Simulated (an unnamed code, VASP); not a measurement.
# LiH: VASP beside the unnamed code

```
CELL_PARAMETERS angstrom
2.50166 0.00000 0.00000
0.00000 2.50166 0.00000
0.00000 0.00000 2.50166
ATOMIC_POSITIONS crystal
Li 0.00000 0.00000 0.00000
H 0.50000 0.50000 0.50000
```

Alike in both runs: task single point; functional r2SCAN; k mesh 8 × 8 × 8; occupations gaussian, width 0.2 eV; no spin polarisation.

```csv
,VASP,unnamed code
version,VASP 6.6.1,unnamed code
potentials or method,"VASP PAW PBE potentials, release 64 (Li_sv, H)",plane waves
plane-wave cutoff (eV),830,500
valence electrons in the cell,4,4
```

|  | VASP | unnamed code | unnamed code less VASP |
| --- | --- | --- | --- |
| pressure (GPa) | 0.0 | 0.0 | +0.03 |

VASP's potentials were made for PBE, not for r2SCAN. The functional is the same, so the differences come from potentials, cutoffs and numerics.

Time and hardware:

- unnamed code: 0.41 s of wall time on 4 threads of an Arm Neoverse V1, started by `dft run input.yaml --threads 4 --pin off --max-ram 3686MiB --backend cpu --events-out ev --progress --plain --runs-dir out`.

Each time is that of a single run on a shared host, so it is rough. A time includes anything else that the run computed. The unnamed code was a development build.
